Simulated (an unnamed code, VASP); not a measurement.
**One calculation of SnO2, two programs**

INCAR

```
SYSTEM = SnO2
PREC     = Accurate       ! precision mode
ENCUT    = 1000           ! plane-wave cutoff, eV
EDIFF    = 1E-6           ! SCF threshold, eV
ISMEAR   = 0              ! smearing method
SIGMA    = 0.01           ! smearing width, eV
LREAL    = .False.        ! projectors in reciprocal space
LASPH    = .True.         ! aspherical terms in the spheres
NELM     = 120            ! most SCF steps
ALGO     = Normal         ! electronic algorithm
ISIF     = 2              ! what is computed and relaxed
LWAVE    = .False.        ! write WAVECAR
LCHARG   = .False.        ! write CHGCAR
LDIPOL   = .True.       
IDIPOL   = 3            
DIPOL    = 0.5 0.5 0.315
GGA      = CA             ! functional
NBANDS   = 20             ! bands
GGA_COMPAT= .False.      
NELMDL   = -8
```

KPOINTS

```
regular mesh
0
Gamma
  12 12 1
  0 0 0
```

POSCAR

```
SnO2
1.0
    3.1889329045      0.0000000000      0.0000000000
   -1.5944664522      2.7616969063      0.0000000000
    0.0000000000      0.0000000000     28.5336526072
Sn O
1 2
Direct
    0.0000000000      0.0000000000      0.3154170314
    0.3333333333      0.6666666667      0.3501534818
    0.6666666667      0.3333333333      0.2806805809
```

Input for the unnamed code:

```yaml
crystal:
  lattice:
    - [3.1889329045, 0.0, 0.0]
    - [-1.5944664522, 2.7616969063, 0.0]
    - [0.0, 0.0, 28.5336526072]
  atoms:
    - { symbol: Sn, position: [0.0, 0.0, 0.3154170314] }
    - { symbol: O, position: [0.3333333333, 0.6666666667, 0.3501534818] }
    - { symbol: O, position: [0.6666666667, 0.3333333333, 0.2806805809] }
  periodic: [true, true, false]
kpoints:
  mp_grid: { grid: [12, 12, 1] }
  band_path:
    path:
      - [0.0, 0.0, 0.0]
      - [0.5, 0.0, 0.0]
      - [0.3333333333, 0.3333333333, 0.0]
      - [0.244792, 0.244792, 0.0]
      - [0.05, 0.0, 0.0]
    npoints: 1
hamiltonian:
  xc: lda
scf:
  occupations: { method: fixed }
  n_extra_bands: 4
output:
  forces: true
  stress: true
  eigenvalues: true
```

Alike in both runs: task single point; functional LDA; k mesh 12 × 12 × 1; no spin polarisation.

|  | VASP | unnamed code |
| --- | --- | --- |
| version | VASP 6.6.1 | unnamed code |
| potentials or method | VASP PAW LDA potentials, release 64 (Sn_d, O_h) | plane waves, PAW |
| plane-wave cutoff (eV) | 1000 | 420 |
| occupations | gaussian, width 0.01 eV | fixed |
| valence electrons in the cell | 26 | 26 |

```csv
,VASP,unnamed code,unnamed code less VASP
gap on the k mesh at the Fermi level (eV),2.77,2.75,-0.022
rms of the force components (eV/Å),0.031,0.064,+0.0333
```

LDA's correlation is that of Perdew and Zunger in VASP and of Perdew and Wang (1992) in the unnamed code. Atom by atom the forces differ by 0.033 eV/Å (rms over components).

Time and hardware:

|  | unnamed code | VASP |
| --- | --- | --- |
| wall time | 3.5 s | not given |
| run on | 2 threads | 1 core |
| processor | not recorded | Intel Xeon 6975P-C (Granite Rapids) |
| launch command | `dft run input.yaml --threads 2 --pin off --max-ram 29491MiB --backend cpu --events-out ev --progress --plain --runs-dir out` | `mpirun -np 1 vasp_std > vasp.out` |

Each time is that of a single run on a host shared with other jobs, which can slow it. A time includes anything else that the run computed. The unnamed code was a development build.
